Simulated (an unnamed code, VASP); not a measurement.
# Two plane-wave programs on F

```
CELL_PARAMETERS angstrom
2.60088 -1.49171 -0.00667
2.60088 1.49171 -0.00667
-2.07944 0.00000 6.77946
ATOMIC_POSITIONS crystal
F 0.50540 0.50540 0.40258
F 0.08530 0.08530 0.09712
F 0.49460 0.49460 0.59742
F 0.91470 0.91470 0.90288
```

Alike in both runs: task single point; functional PBE-based screened hybrid with a share of 1.0 of exact exchange and HFSCREEN = 0.1; k mesh 4 × 4 × 2; no spin polarisation.

|  | VASP | unnamed code |
| --- | --- | --- |
| version | VASP 6.6.1 | unnamed code |
| potentials or method | VASP PAW PBE potentials, release 64 (F) | plane waves |
| plane-wave cutoff (eV) | 520 | 420 |
| occupations | gaussian, width 0.01 eV | fixed |
| valence electrons in the cell | 28 | 28 |

```tsv
	VASP	unnamed code	unnamed code less VASP
gap on the k mesh at the Fermi level (eV)	17.17	17.19	+0.023
pressure (GPa)	-10.9	-12.4	-1.50
traceless stress, the component that is largest in VASP (GPa)	-19.70	-23.25	-3.549
rms of the force components (eV/Å)	2.450	2.921	+0.4709
```

VASP's potentials were made for PBE, not for PBE-based screened hybrid. Atom by atom the forces differ by 0.471 eV/Å (rms over components). The unnamed code's warnings: stress exchange threshold loose, stress scf threshold loose.

The k mesh is coarse, so the values compare programs but aren't converged.

How long it took:

|  | VASP | unnamed code |
| --- | --- | --- |
| wall time | not given | 11 s |
| run on | 1 core | 4 threads |
| processor | Intel Xeon Platinum 8259CL (Skylake/Cascade Lake) | Arm Neoverse N1 |
| launch command | `mpirun -np 1 vasp_std > vasp.out` | `dft run input.yaml --threads 4 --pin off --max-ram 4608MiB --backend cpu --events-out ev --progress --plain --runs-dir out` |

Each run was timed once on a shared host, so it is rough. A run may also have computed things that aren't shown. The unnamed code was a development build. These times show the scale of the cost.
